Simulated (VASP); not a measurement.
# Ti9O in VASP: notebook

The runs below take Ti9O through relaxation of the atoms, with PBE.

Program: VASP 6.6.1. These are calculated values, not measurements. Logs are shortened: lines on timing, memory, paths and dates and some standing lists are left out, and cuts for length are marked.

## 1. The cell of the first run

The cell holds a slab with vacuum, 10 atoms: a = 2.832 Å, b = 7.932 Å, c = 19.927 Å, α = 90.00°, β = 90.00°, γ = 90.00°.

## 2. Relaxation of the atoms, PBE

INCAR

```
SYSTEM = Ti9O
PREC = Accurate
ENCUT = 520
EDIFF = 1E-6
ISMEAR = 0
SIGMA = 0.1
LREAL = .FALSE.
LASPH = .TRUE.
NELM = 100
ALGO = Normal
ISIF = 2
LWAVE = .FALSE.
LCHARG = .FALSE.
LDIPOL = .TRUE.
IDIPOL = 3
DIPOL = 0.5 0.5 0.328
GGA = PE
IBRION = 2
NSW = 36
EDIFFG = -0.025
KPAR = 4
```

KPOINTS

```
regular mesh
0
G
  9 4 1
  0 0 0
```

POSCAR

```
Ti9O
1.0
    2.8319727881      0.0000000000      0.0000000000
    0.0000000000      7.9316622551      0.0000000000
    0.0000000000      0.0000000000     19.9268841162
Ti O
9 1
Selective dynamics
Direct
    0.0000000000      0.5000000000      0.2007338416  F F F
    0.5000000000      0.1666666667      0.2007338416  F F F
    0.5000000000      0.8333333333      0.2007338416  F F F
    0.0000000000      0.0000000000      0.3122110455  F F F
    0.5000000000      0.6684928875      0.3108725352  F F F
    0.5000000000      0.3315071125      0.3108725352  F F F
    0.0000000000      0.5000000000      0.4177589340  F F F
    0.5000000000      0.1666364294      0.4228902054  F F F
    0.5000000000      0.8333635706      0.4228902054  F F F
    1.0000000000      0.3333030960      0.4851176963  F F T
```

Potentials or basis: VASP PAW PBE potentials, release 64 (Ti_sv, O).

Run with:

```console
$ cat potpaw_PBE.64/Ti_sv/POTCAR potpaw_PBE.64/O/POTCAR > POTCAR
$ mpirun -np 4 vasp_std > vasp.out
```

OUTCAR:

```text
SYSTEM = Ti9O
   PREC = Accurate
   ENCUT = 520
   EDIFF = 1E-6
   ISMEAR = 0
   LREAL = .FALSE.
   LASPH = .TRUE.
   NELM = 100
   ISIF = 2
   GGA = PE
   IBRION = 2
   NSW = 36
   EDIFFG = -0.025

 ion  position               nearest neighbor table
   1  0.000  0.500  0.201-
   2  0.500  0.167  0.201-   6 2.55   3 2.64
   3  0.500  0.833  0.201-   5 2.55   2 2.64
   4  0.000  0.000  0.312-
   5  0.500  0.668  0.311-   3 2.55   9 2.59   6 2.67   7 2.89   7 2.89
   6  0.500  0.332  0.311-   2 2.55   8 2.59   5 2.67   7 2.89   7 2.89
   7  0.000  0.500  0.418-  10 1.88   6 2.89   5 2.89   5 2.89   6 2.89
   8  0.500  0.167  0.423-  10 2.30  10 2.30   6 2.59   9 2.64
   9  0.500  0.833  0.423-   5 2.59   8 2.64
  10  0.000  0.333  0.485-   7 1.88   8 2.30   8 2.30

  LATTYP: Found a simple orthorhombic cell.
 ALAT       =     2.8319727881
 B/A-ratio  =     2.8007551091
 C/A-ratio  =     7.0363967479

  Lattice vectors:

 A1 = (   2.8319727881,   0.0000000000,   0.0000000000)
 A2 = (   0.0000000000,   7.9316622551,   0.0000000000)
 A3 = (   0.0000000000,   0.0000000000,  19.9268841162)

Analysis of symmetry for initial positions (statically):
=====================================================================
 Subroutine PRICEL returns:
 Original cell was already a primitive cell.

 Routine SETGRP: Setting up the symmetry group for a
 simple orthorhombic supercell.

 Subroutine GETGRP returns: Found  2 space group operations
 (whereof  2 operations were pure point group operations)
 out of a pool of  8 trial point group operations.

The static configuration has the point symmetry C_1h.

Analysis of symmetry for dynamics (positions and initial velocities):
=====================================================================
 Subroutine PRICEL returns:
 Original cell was already a primitive cell.

 Routine SETGRP: Setting up the symmetry group for a
 simple orthorhombic supercell.

 Subroutine GETGRP returns: Found  2 space group operations
 (whereof  2 operations were pure point group operations)
 out of a pool of  8 trial point group operations.

The dynamic configuration has the point symmetry C_1h.

Analysis of constrained symmetry for selective dynamics:
=====================================================================
 Subroutine PRICEL returns:
 Original cell was already a primitive cell.

 Routine SETGRP: Setting up the symmetry group for a
 simple orthorhombic supercell.

 Subroutine GETGRP returns: Found  2 space group operations
 (whereof  2 operations were pure point group operations)
 out of a pool of  8 trial point group operations.

The constrained configuration has the point symmetry C_1h.

 Subroutine INISYM returns: Found  2 space group operations
 (whereof  2 operations are pure point group operations),
 and found     1 'primitive' translations

----------------------------------------------------------------------------------------

                                     Primitive cell

  volume of cell :     447.6027

  direct lattice vectors                    reciprocal lattice vectors
     2.831972788  0.000000000  0.000000000     0.353110738  0.000000000  0.000000000
     0.000000000  7.931662255  0.000000000     0.000000000  0.126076977  0.000000000
     0.000000000  0.000000000 19.926884116     0.000000000  0.000000000  0.050183460

  length of vectors
     2.831972788  7.931662255 19.926884116     0.353110738  0.126076977  0.050183460

  position of ions in fractional coordinates (direct lattice)
     0.000000000  0.500000000  0.200733842
     0.500000000  0.166666667  0.200733842
     0.500000000  0.833333333  0.200733842
     0.000000000  0.000000000  0.312211045
     0.500000000  0.668492888  0.310872535
[... 53 lines left out ...]
  0.111111  0.250000  0.000000      4.000000
  0.222222  0.250000  0.000000      4.000000
  0.333333  0.250000  0.000000      4.000000
  0.444444  0.250000  0.000000      4.000000
  0.000000  0.500000  0.000000      1.000000
  0.111111  0.500000  0.000000      2.000000
  0.222222  0.500000  0.000000      2.000000
  0.333333  0.500000  0.000000      2.000000
  0.444444  0.500000  0.000000      2.000000
   k-points           NKPTS =     15   k-points in BZ     NKDIM =     15   number of bands    NBANDS=     68
   number of dos      NEDOS =    301   number of ions     NIONS =     10
   total plane-waves  NPLWV = 216000
   dimension x,y,z NGX =    24 NGY =   60 NGZ =  150
   dimension x,y,z NGXF=    48 NGYF=  120 NGZF=  300
   ions per type =               9   1
   NGX,Y,Z   is equivalent  to a cutoff of  14.09, 12.58, 12.51 a.u.
   NGXF,Y,Z  is equivalent  to a cutoff of  28.18, 25.15, 25.03 a.u.
 SYSTEM =  Ti9O
   PREC   = accura    normal or accurate (medium, high low for compatibility)
   ISTART =      0    job   : 0-new  1-cont  2-samecut
   ICHARG =      2    charge: 1-file 2-atom 10-const
   ISPIN  =      1    spin polarized calculation?
   LNONCOLLINEAR =      F non collinear calculations
   LSORBIT =      F    spin-orbit coupling
   LASPH  =      T    aspherical Exc in radial PAW
   ENCUT  =  520.0 eV  38.22 Ry    6.18 a.u.   5.27 14.75 37.05*2*pi/ulx,y,z
   NELM   =    100;   NELMIN=  2; NELMDL= -5     # of ELM steps
   EDIFF  = 0.1E-05   stopping-criterion for ELM
   LREAL  =      F    real-space projection
   EDIFFG = -.3E-01   stopping-criterion for IOM
   NSW    =     36    number of steps for IOM
   IBRION =      2    ionic relax: 0-MD 1-quasi-New 2-CG
   NFREE  =      1    steps in history (QN), initial steepest desc. (CG)
   ISIF   =      2    stress and relaxation
   ISYM   =      2    0-nonsym 1-usesym 2-fastsym
   POTIM  = 0.5000    time-step for ionic-motion
   TEBEG  =    0.0;   TEEND  =   0.0 temperature during run
   PSTRESS=    0.0 pullay stress
   NELECT =     114.0000    total number of electrons
   NUPDOWN=      -1.0000    fix difference up-down
   EMIN   =  10.00;   EMAX   =-10.00  energy-range for DOS
   EFERMI =   0.00;   METHOD = LEGACY
   ISMEAR =     0;   SIGMA  =   0.10  broadening in eV -4-tet -1-fermi 0-gaus
   EFERMI_NEDOS =   21; number of points for ismear=-14 and -15
   IALGO  =     38    algorithm
   IMIX   =      4    mixing-type and parameters
     AMIX     =   0.40;   BMIX     =  1.00
     AMIX_MAG =   1.60;   BMIX_MAG =  1.00
  volume/ion in A,a.u.               =      44.76       302.06
  Fermi-wavevector in a.u.,A,eV,Ry     =   1.037717  1.961001 14.651520  1.076856
  Thomas-Fermi vector in A             =   2.172168
   LORBIT       =      0    0 simple, 1 ext, 2 COOP (PROOUT), +10 PAW based schemes
   GGA     = PE    functional components
   LHFCALC =     F    Hartree Fock is set to
   AEXX    =    0.0000 exact exchange contribution
   IVDW    =     0    specifies the selected vdW correction
   LEPSILON=     F    determine dielectric tensor
   LRPA    =     F    only Hartree local field effects (RPA)
 conjugate gradient relaxation of ions
 non-spin polarized calculation
 Gauss-broadening in eV      SIGMA  =   0.10
  energy-cutoff  :      520.00
  volume of cell :      447.60
 maximum number of plane-waves:     12087
 NGX is ok and might be reduce to    24

 dipolmoment           0.000000      0.000000     -0.803480 electrons x Angstroem

--------------------------------------- Ionic step        1  -------------------------------------------

 number of electron     113.9999967 magnetization

 Free energy of the ion-electron system (eV)
  ---------------------------------------------------
  ext. energy  EPLUGINS =         0.00000000
  ---------------------------------------------------
  free energy    TOTEN  =       -74.50636247 eV

  energy without entropy =      -74.42802465  energy(sigma->0) =      -74.46719356

------------------------ aborting loop because EDIFF is reached ----------------------------------------

  FORCE on cell =-STRESS in cart. coord.  units (eV):
  Direction    XX          YY          ZZ          XY          YZ          ZX
  --------------------------------------------------------------------------------------
  -------------------------------------------------------------------------------------
  Total       -2.8957112     -3.2450309     -3.1297625      0.0000000     -0.7371403      0.0000000
  in kB      -10.3650918    -11.6154685    -11.2028697      0.0000000     -2.6385665      0.0000000
  external PRESSURE =     -11.0611433 kB  Pullay stress =       0.0000000 kB
[... 33 lines left out ...]
 number of electron     113.9999965 magnetization

------------------------ aborting loop because EDIFF is reached ----------------------------------------

 vacuum level on the upper side and lower side of the slab       (xc-potential included)         0.045        -0.406

  FORCE on cell =-STRESS in cart. coord.  units (eV):
  Direction    XX          YY          ZZ          XY          YZ          ZX
  --------------------------------------------------------------------------------------
  -------------------------------------------------------------------------------------
  Total       -2.7643629     -1.3030249      0.0461534      0.0000000     -2.0885381      0.0000000
  in kB       -9.8949351     -4.6641295      0.1652045      0.0000000     -7.4758452      0.0000000
  external PRESSURE =      -4.7979533 kB  Pullay stress =       0.0000000 kB
[... 31 lines left out ...]
--------------------------------------- Ionic step        3  -------------------------------------------

 number of electron     113.9999966 magnetization

 dipolmoment           0.000000      0.000000      0.040301 electrons x Angstroem

 Free energy of the ion-electron system (eV)
  ---------------------------------------------------
  ext. energy  EPLUGINS =         0.00000000
  ---------------------------------------------------
  free energy    TOTEN  =       -74.86233893 eV

  energy without entropy =      -74.78353364  energy(sigma->0) =      -74.82293629

 E-fermi :   0.1727     XC(G=0):  -5.0553

 val. band max:        0.1651689197   @ k =   0.3333   0.5000   0.0000
 cond. band min:       0.2105467852   @ k =   0.1111   0.5000   0.0000
 fundamental gap:      0.0453778655
 Fermi energy:         0.1726695902

 k-point     1 :       0.0000    0.0000    0.0000
  band No.  band energies     occupation
      1     -56.8140      2.00000
      2     -56.7332      2.00000
      3     -56.6761      2.00000
      4     -56.5289      2.00000
      5     -56.5185      2.00000
      6     -56.4521      2.00000
[... 1054 lines left out ...]
     67       1.5315      0.00000
     68       1.7932      0.00000

------------------------ aborting loop because EDIFF is reached ----------------------------------------

 vacuum level on the upper side and lower side of the slab       (xc-potential included)        -0.017        -0.329

  FORCE on cell =-STRESS in cart. coord.  units (eV):
  Direction    XX          YY          ZZ          XY          YZ          ZX
  --------------------------------------------------------------------------------------
  -------------------------------------------------------------------------------------
  Total       -2.6368652     -0.1088988      1.4157286      0.0000000     -2.7911521      0.0000000
  in kB       -9.4385619     -0.3897992      5.0675484      0.0000000     -9.9908261      0.0000000
  external PRESSURE =      -1.5869375 kB  Pullay stress =       0.0000000 kB
[... 25 lines left out ...]
  FREE ENERGIE OF THE ION-ELECTRON SYSTEM (eV)
  ---------------------------------------------------
  free  energy   TOTEN  =       -74.8623389308 eV

  energy  without entropy=      -74.7835336420  energy(sigma->0) =      -74.82293629

 reached required accuracy - stopping structural energy minimisation

 vacuum level on the upper side and lower side of the slab         4.720         4.387
```

Run time: 30 min. Hardware: 4 MPI ranks of Intel Xeon Platinum 8259CL at 2.50GHz (Skylake/Cascade Lake), shared host; peak memory 0.72 GiB.

What came out:

```
Free energy               : -74.8623 eV
Energy gained by relaxing : 35.6 meV/atom
Ionic steps               : 3
Band gap on the k mesh    : zero (bands 57 and 58 overlap by 0.31 eV)
```

Step by step:
```
step  energy change (eV)  largest force on free atoms (eV/Å)  pressure (GPa)
   1              0.0000                              3.1247           -1.11
   2             -0.3230                              1.0467           -0.48
   3             -0.3560                              0.0046           -0.16
```

Final structure:
```
Ti O
1.0
     2.83197    0.00000    0.00000
     0.00000    7.93166    0.00000
     0.00000    0.00000   19.92688
Ti O
9 1
Direct
  0.00000 0.50000 0.20073
  0.50000 0.16667 0.20073
  0.50000 0.83333 0.20073
  0.00000 0.00000 0.31221
  0.50000 0.66849 0.31087
  0.50000 0.33151 0.31087
  0.00000 0.50000 0.41776
  0.50000 0.16664 0.42289
  0.50000 0.83336 0.42289
  0.00000 0.33330 0.47446
```

## 3. Relaxation of the atoms, PBE

INCAR

```
SYSTEM = Ti9O
  ALGO = Normal
  DIPOL = 0.5 0.5 0.329
  EDIFF = 1E-7
  EDIFFG = -0.025
  ENCUT = 520
  GGA = PE
  IBRION = 2
  IDIPOL = 3
  ISIF = 2
  ISMEAR = 0
  KPAR = 4
  LASPH = .True.
  LCHARG = .False.
  LDIPOL = .True.
  LREAL = .False.
  LWAVE = .False.
  NELM = 80
  NSW = 36
  PREC = Accurate
  SIGMA = 0.1
```

KPOINTS

```
k-points
0
Gamma
  9 4 1
  0 0 0
```

POSCAR, as its differences from that of step 2:

```diff
@@ -18,2 +18,2 @@
     0.5000000000      0.8333635706      0.4228902054  F F F
-    1.0000000000      0.3333030960      0.4851176963  F F T
+    1.0000000000      0.1666364294      0.4871250347  F F T
```

Potentials or basis: VASP PAW PBE potentials, release 64 (Ti_sv, O).

Run with:

```console
$ cat potpaw_PBE.64/Ti_sv/POTCAR potpaw_PBE.64/O/POTCAR > POTCAR
$ mpirun -np 4 vasp_std > vasp.out
```

OUTCAR:

```text
SYSTEM = Ti9O
   EDIFF = 1E-7
   EDIFFG = -0.025
   ENCUT = 520
   GGA = PE
   IBRION = 2
   ISIF = 2
   ISMEAR = 0
   LASPH = .True.
   LREAL = .False.
   NELM = 80
   NSW = 36
   PREC = Accurate

 ion  position               nearest neighbor table
   1  0.000  0.500  0.201-
   2  0.500  0.167  0.201-   6 2.55   3 2.64
   3  0.500  0.833  0.201-   5 2.55   2 2.64
   4  0.000  0.000  0.312-
   5  0.500  0.668  0.311-   3 2.55   9 2.59   6 2.67   7 2.89   7 2.89
   6  0.500  0.332  0.311-   2 2.55   8 2.59   5 2.67   7 2.89   7 2.89
   7  0.000  0.500  0.418-   5 2.89   6 2.89   5 2.89   6 2.89
   8  0.500  0.167  0.423-  10 1.91  10 1.91   6 2.59   9 2.64
   9  0.500  0.833  0.423-   5 2.59   8 2.64
  10  0.000  0.167  0.487-   8 1.91   8 1.91

  LATTYP: Found a simple orthorhombic cell.
 ALAT       =     2.8319727881
 B/A-ratio  =     2.8007551091
 C/A-ratio  =     7.0363967479

  Lattice vectors:

 A1 = (   2.8319727881,   0.0000000000,   0.0000000000)
 A2 = (   0.0000000000,   7.9316622551,   0.0000000000)
 A3 = (   0.0000000000,   0.0000000000,  19.9268841162)

Analysis of symmetry for initial positions (statically):
=====================================================================
[... 250 lines left out ...]
  Total       -1.2984866      0.2031710      1.8898648      0.0000000      0.4439414      0.0000000
  in kB       -4.6478849      0.7272432      6.7647016      0.0000000      1.5890718      0.0000000
  external PRESSURE =       0.9480200 kB  Pullay stress =       0.0000000 kB
[... 31 lines left out ...]
--------------------------------------- Ionic step        3  -------------------------------------------

 number of electron     113.9999966 magnetization

 dipolmoment           0.000000      0.000000      0.026720 electrons x Angstroem

 Free energy of the ion-electron system (eV)
  ---------------------------------------------------
  ext. energy  EPLUGINS =         0.00000000
  ---------------------------------------------------
  free energy    TOTEN  =       -74.29686298 eV

  energy without entropy =      -74.22714044  energy(sigma->0) =      -74.26200171

 E-fermi :   0.2682     XC(G=0):  -5.0483

 val. band max:        0.2622177867   @ k =   0.1111   0.5000   0.0000
 cond. band min:       0.2697166862   @ k =   0.2222   0.5000   0.0000
 fundamental gap:      0.0074988994
 Fermi energy:         0.2682431842

 k-point     1 :       0.0000    0.0000    0.0000
  band No.  band energies     occupation
      1     -56.8341      2.00000
      2     -56.7487      2.00000
      3     -56.6306      2.00000
      4     -56.5625      2.00000
      5     -56.4659      2.00000
      6     -56.4022      2.00000
[... 1054 lines left out ...]
     67       1.4971      0.00000
     68       1.5146      0.00000

------------------------ aborting loop because EDIFF is reached ----------------------------------------

 vacuum level on the upper side and lower side of the slab       (xc-potential included)        -0.014        -0.245

  FORCE on cell =-STRESS in cart. coord.  units (eV):
  Direction    XX          YY          ZZ          XY          YZ          ZX
  --------------------------------------------------------------------------------------
  -------------------------------------------------------------------------------------
  Total       -0.8688695      0.2636265      2.3161508      0.0000000      0.4428277      0.0000000
  in kB       -3.1100862      0.9436415      8.2905766      0.0000000      1.5850855      0.0000000
  external PRESSURE =       2.0413773 kB  Pullay stress =       0.0000000 kB
[... 25 lines left out ...]
  FREE ENERGIE OF THE ION-ELECTRON SYSTEM (eV)
  ---------------------------------------------------
  free  energy   TOTEN  =       -74.2968629799 eV

  energy  without entropy=      -74.2271404395  energy(sigma->0) =      -74.26200171

 reached required accuracy - stopping structural energy minimisation

 vacuum level on the upper side and lower side of the slab         4.730         4.488
```

OSZICAR:

```text
N       E                     dE             d eps       ncg     rms          rms(c)
DAV:   1     0.147854680086E+04    0.14785E+04   -0.61405E+04  2440   0.168E+03
DAV:   2     0.145573493349E+03   -0.13330E+04   -0.13077E+04  2100   0.543E+02
DAV:   3    -0.474288340319E+02   -0.19300E+03   -0.18788E+03  3476   0.178E+02
[... 83 lines left out ...]
DAV:  20    -0.742968620838E+02   -0.83972E-06   -0.54046E-08  1336   0.862E-04    0.565E-04
DAV:  21    -0.742968625198E+02   -0.43593E-06   -0.26006E-08  1268   0.550E-04    0.387E-04
DAV:  22    -0.742968627932E+02   -0.27344E-06   -0.22770E-08  1240   0.500E-04    0.179E-04
DAV:  23    -0.742968629320E+02   -0.13880E-06   -0.15777E-08  1216   0.423E-04    0.480E-05
DAV:  24    -0.742968629799E+02   -0.47849E-07   -0.77793E-09  1156   0.316E-04
   3 F= -.74296863E+02 E0= -.74262002E+02  d E =-.975027E-01
```

It took 19 min on 4 MPI ranks of Intel Xeon Platinum 8488C (Sapphire Rapids), shared host; peak memory 0.69 GiB.

Results:

```yaml
Free_energy: -74.2969 eV
Energy_gained_by_relaxing: 9.8 meV/atom
Ionic_steps: 3
Band_gap_on_the_k_mesh: zero (bands 57 and 58 overlap by 0.22 eV)
```

The path:
```
step  energy change (eV)  largest force on free atoms (eV/Å)  pressure (GPa)
   1              0.0000                              1.8019           -0.40
   2             -0.0946                              0.3277            0.09
   3             -0.0975                              0.0001            0.20
```

Final structure:
```
Ti O
1.0
     2.83197    0.00000    0.00000
     0.00000    7.93166    0.00000
     0.00000    0.00000   19.92688
Ti O
9 1
Cartesian
  0.0000 3.9658 4.0000
  1.4160 1.3219 4.0000
  1.4160 6.6097 4.0000
  0.0000 0.0000 6.2214
  1.4160 5.3023 6.1947
  1.4160 2.6294 6.1947
  0.0000 3.9658 8.3246
  1.4160 1.3217 8.4269
  1.4160 6.6100 8.4269
  0.0000 1.3217 9.6027
```

Levels at points of the mesh, in eV from the Fermi level:
```csv
k point,band 54,band 55,band 56,band 57,band 58,band 59,band 60,band 61
"(0.00, 0.00, 0.00)",-0.41,-0.28,-0.23,-0.11,-0.07,0.00,0.20,0.35
"(0.00, 0.50, 0.00)",-0.37,-0.30,-0.17,0.06,0.08,0.20,0.28,0.41
```

The gap in the log of VASP goes by the Fermi energy; the results here count the filled bands.